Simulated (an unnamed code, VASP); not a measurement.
# Two plane-wave programs on Mo

```xyz
3
Lattice="2.7150 0.0000 0.0000 -0.9050 2.5597 0.0000 0.0000 0.0000 16.4336" Properties=species:S:1:pos:R:3 pbc="T T T"
Mo    0.0000    0.0000    6.0895
Mo    0.9050    1.2799    8.2168
Mo    0.0000    0.0000   10.3441
```

Alike in both runs: functional PBEsol; k mesh 16 × 16 × 1; occupations methfessel-paxton of order 1, width 0.1 eV; no spin polarisation.

The unnamed code relaxed the structure, and its values are those at the end. VASP's run is a single point on that final structure, the one shown.

|  | VASP | unnamed code |
| --- | --- | --- |
| version | VASP 6.6.1 | unnamed code |
| potentials or method | VASP PAW PBE potentials, release 64 (Mo_sv) | scalar-relativistic, plane waves, PAW |
| plane-wave cutoff (eV) | 520 | 420 |
| valence electrons in the cell | 42 | 42 |

```tsv
	VASP	unnamed code	unnamed code less VASP
gap on the k mesh at the Fermi level (eV)	none	none	-
rms of the force components (eV/Å)	0.014	0.001	-0.0137
```

VASP's potentials were made for PBE, not for PBEsol. A gap of «none» marks a metal or a gap that the smearing closes. The functional is the same, so the differences come from potentials, cutoffs and numerics.

How long it took:

- unnamed code: 13 s of wall time on 4 threads of an Arm Neoverse V2, started by `dft run input.yaml --threads 4 --pin off --max-ram 12288MiB --backend cpu --events-out ev --progress --plain --runs-dir out`.

Each time is that of a single run on a shared host, so it is rough. The unnamed code's time covers its whole relaxation, of 4 steps. The unnamed code was a development build.
